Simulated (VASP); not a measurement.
Crystal: SiSbS3.

```xyz
5
Lattice="4.3345 0.0000 0.0000 0.0000 4.3345 0.0000 0.0000 0.0000 7.4695" Properties=species:S:1:pos:R:3 pbc="T T T"
Si    2.1672    2.1672    0.0000
Sb    0.0000    0.0000    0.0000
S     2.1672    2.1672    1.6224
S     2.1672    2.1672    5.8471
S     2.1672    2.1672    3.7347
```

The cell was generated, and may not be a known phase.

```yaml
Program: VASP 6.6.1
Task: relaxation of cell and atoms
Functional: PBE
Potentials_or_basis: VASP PAW PBE potentials, release 64 (Si, Sb, S)
Cutoff: 500 eV
k_mesh: 4 × 4 × 2
Occupations: gaussian, width 0.2 eV
Spin: no spin polarisation
```

At the start: pressure 29.7 GPa; volume 28.07 Å³/atom.

Question: How do energy, volume and symmetry change on relaxing?

Answer: Over 16 steps the energy falls by 1634.0 meV/atom and the volume is 27.00 Å³/atom (-3.8 %); space group P4/mmm (No. 123, to 0.1 Å) before and after.

Step by step:
| step | energy change (eV) | largest force (eV/Å) | pressure (GPa) | volume (Å³) |
| --- | --- | --- | --- | --- |
| 1 | 0.0000 | 19.8480 | 29.74 | 140.33 |
| 2 | -4.9053 | 0.3585 | -3.13 | 245.71 |
| 3 | -4.9239 | 0.3669 | -3.18 | 243.54 |
| 4 | -4.9443 | 0.3654 | -3.23 | 241.32 |
| 5 | -5.9836 | 1.7195 | -3.03 | 190.93 |
| 6 | -6.7675 | 4.0130 | 0.00 | 165.65 |
| 7 | -6.5784 | 4.7947 | 5.60 | 153.00 |
| 8 | -6.7344 | 4.3835 | 0.75 | 163.84 |
| 9 | -6.9949 | 0.1727 | -6.73 | 169.97 |
| 10 | -7.3457 | 1.0445 | -4.49 | 167.24 |
| 11 | -7.3471 | 1.1436 | -4.32 | 167.08 |
| 12 | -7.8347 | 1.1590 | -2.94 | 152.13 |
| 13 | -8.1370 | 0.6492 | 1.24 | 133.53 |
| 14 | -8.1594 | 0.1899 | 0.21 | 133.54 |
| 15 | -8.1658 | 0.0562 | 0.50 | 133.54 |
| 16 | -8.1702 | 0.0522 | 0.16 | 134.99 |

Final structure:
```
Si Sb S
1.0
     3.93759    0.00000    0.00000
     0.00000    3.93759    0.00000
     0.00000    0.00000    8.70631
Si Sb S
1 1 3
Direct
  0.50000 0.50000 0.00000
  0.00000 0.00000 0.00000
  0.50000 0.50000 0.25358
  0.50000 0.50000 0.74642
  0.50000 0.50000 0.50000
```

Caveat: the k points lie up to 0.40 Å⁻¹ apart in the final cell, too coarse for converged energies and pressures of a metal; a cell axis changed by over 15 % at a fixed basis, so the end point is rough; an odd number of electrons without spin polarisation forces a metal; a magnetic or distorted state may lie lower; the relaxation stopped at a loose force limit of 0.08 eV/Å, so its end isn't a converged minimum.

Timing: the PBE cell relaxation behind this (5 atoms in its input) took 7.3 min (wall time) on one MPI rank of Intel Xeon 8481C. Command: `mpirun -np 1 vasp_std > vasp.out`. The host was shared with other jobs, which can slow a run.
